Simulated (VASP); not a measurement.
Input of a VASP 6.6.1 run:

File INCAR:

```
PREC     = Accurate       # precision mode
ENCUT    = 520            # plane-wave cutoff, eV
EDIFF    = 1E-6           # SCF threshold, eV
ISMEAR   = 0              # smearing method
SIGMA    = 0.15           # smearing width, eV
LREAL    = False          # projectors in reciprocal space
LASPH    = True           # aspherical terms in the spheres
NELM     = 80             # most SCF steps
ALGO     = Normal         # electronic algorithm
ISIF     = 2              # what is computed and relaxed
LWAVE    = False          # write WAVECAR
LCHARG   = True           # write CHGCAR
GGA      = PE             # functional
IVDW     = 12             # dispersion correction
LELF     = True           # ELF
LVHAR    = True         
NBANDS   = 54             # bands
```

File KPOINTS:

```
Automatic mesh
0
Gamma
  18 18 4
```

Contents of POSCAR:

```
W2N3
1.0
    3.1262719401      0.0000000000      0.0000000000
   -1.5631359700      2.7074309192      0.0000000000
    0.0000000000      0.0000000000     16.5289312668
W N
4 6
Direct
    0.6666666667      0.3333333333      0.1546446963
    0.3333333333      0.6666666667      0.8453553037
    0.3333333333      0.6666666667      0.6546446963
    0.6666666667      0.3333333333      0.3453553037
    0.6666666667      0.3333333333      0.9182231591
    0.3333333333      0.6666666667      0.0817768409
    0.3333333333      0.6666666667      0.4182231591
    0.6666666667      0.3333333333      0.5817768409
    0.6666666667      0.3333333333      0.7500000000
    0.3333333333      0.6666666667      0.2500000000
```

Potentials or basis: VASP PAW PBE potentials, release 64 (W_sv, N).

Command:

```sh
$ cat potpaw_PBE.64/W_sv/POTCAR potpaw_PBE.64/N/POTCAR > POTCAR
$ mpirun -np 1 vasp_std > vasp.out
```

Question: Predict the pressure.

Answer: -43.8 GPa.

Question: Predict the largest force.

Answer: 3.305 eV/Å.

Question: Predict the dispersion energy per atom.

Answer: -0.268 eV.

Question: Predict the band gap on the k mesh.

Answer: Zero (bands 43 and 44 overlap by 1.19 eV).

Stress tensor (GPa, compression positive):
```
-45.94   0.00   0.00
  0.00 -45.94   0.00
  0.00   0.00 -39.44
```

Caveat: the cell differs from its parent crystal (strain +0.080 along x and y, +0.080 along z); the stress differs along the axes, from -46 to -39 GPa; spin-orbit coupling is left out, which moves the levels of the heavy elements; forces of over 1 eV/Å act on the atoms, so gaps and moduli don't describe the material at rest.

Time and hardware: the PBE+D3(BJ) single point behind this (10 atoms in its input) took 18 min on one MPI rank of Intel Xeon Platinum 8259CL (Skylake/Cascade Lake). The host was shared with other jobs.
